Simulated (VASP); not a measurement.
A run of VASP 6.6.1 is set up as follows.

The input POSCAR:

```
Ta
1.0
    2.7282059688      0.0000000000      0.0000000000
    0.0000000000      2.7282059688      0.0000000000
    0.0000000000      0.0000000000      2.7282059688
Ta
1
Direct
    0.0000000000      0.0000000000      0.0000000000
```

INCAR.step1

```
SYSTEM = Ta
  PREC = Accurate
  ENCUT = 550
  ISMEAR = 0
  SIGMA = 0.1
  LREAL = .False.
  LASPH = .True.
  NELM = 120
  NBANDS = 12
  GGA = PE
  ALGO = Normal
  EDIFF = 1E-5
  LWAVE = .True.
  LCHARG = .False.
  GGA_COMPAT = .False.
```

INCAR.step2

```
SYSTEM = Ta
  PREC = Accurate
  ENCUT = 550
  EDIFF = 1E-6
  ISMEAR = 0
  SIGMA = 0.1
  LREAL = .False.
  LASPH = .True.
  NELM = 120
  ALGO = Normal
  ISIF = 2
  LWAVE = .False.
  LCHARG = .False.
  METAGGA = R2SCAN
  LMIXTAU = .True.
  NBANDS = 12
  ISTART = 1
  GGA_COMPAT = .False.
```

The input KPOINTS:

```
regular mesh
0
Gamma
  16 16 16
  0 0 0
```

Potentials or basis: VASP PAW PBE potentials, release 64 (Ta_pv).

Run with:

```bash
$ cat potpaw_PBE.64/Ta_pv/POTCAR > POTCAR
$ cp INCAR.step1 INCAR
$ mpirun -np 1 vasp_std > vasp.out
$ cp INCAR.step2 INCAR
$ mpirun -np 1 vasp_std > vasp.out
```

Problem. What does it give for the band gap on the k mesh?

Solution. Zero (an odd number of electrons rules out a gap without spin polarisation).

Problem. Estimate the pressure.

Solution. 0.5 GPa.

Caveat: the PAW data sets were made with another functional, which shifts forces and pressure a little; spin-orbit coupling is left out, which moves the levels of the heavy elements.

The r2SCAN single point behind this took 93 s of wall time on one MPI rank of Intel Xeon 8481C. The host was shared with other jobs.
